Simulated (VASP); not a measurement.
A run of VASP 6.6.1:

The input INCAR:

```
SYSTEM = Na2S
ALGO     = Normal         ! electronic algorithm
EDIFF    = 1E-6           ! SCF threshold, eV
ENCUT    = 500            ! plane-wave cutoff, eV
GGA      = PS             ! functional
GGA_COMPAT= .FALSE.      
ISIF     = 2              ! what is computed and relaxed
ISMEAR   = -1             ! smearing method
LASPH    = .TRUE.         ! aspherical terms in the spheres
LCHARG   = .FALSE.        ! write CHGCAR
LREAL    = .FALSE.        ! projectors in reciprocal space
LWAVE    = .FALSE.        ! write WAVECAR
NBANDS   = 17             ! bands
NELM     = 120            ! most SCF steps
PREC     = Accurate       ! precision mode
SIGMA    = 0.05           ! smearing width, eV
```

The input KPOINTS:

```
k-points
0
G
  7 7 7
  0 0 0
```

File POSCAR:

```
Na2S
1.0
    0.0000000000      3.3165773084      3.3165773084
    3.3165773084      0.0000000000      3.3165773084
    3.3165773084      3.3165773084      0.0000000000
S Na
1 2
Direct
    0.0000000000      0.0000000000      0.0000000000
    0.7500000000      0.7500000000      0.7500000000
    0.2500000000      0.2500000000      0.2500000000
```

Potentials or basis: VASP PAW PBE potentials, release 64 (S, Na_pv).

The run is started by

```console
$ cat potpaw_PBE.64/S/POTCAR potpaw_PBE.64/Na_pv/POTCAR > POTCAR
$ mpirun -np 1 vasp_std > vasp.out
```

Hardware: 1 thread of Intel(R) Xeon(R) 6975P-C (Granite Rapids) (shared host).

Task: How long does it take, and how much memory?

Result: Run time: 10 s on 1 thread of Intel(R) Xeon(R) 6975P-C (Granite Rapids) (shared host), peak memory 0.19 GiB. Counts: scf iterations 14, k points 20.
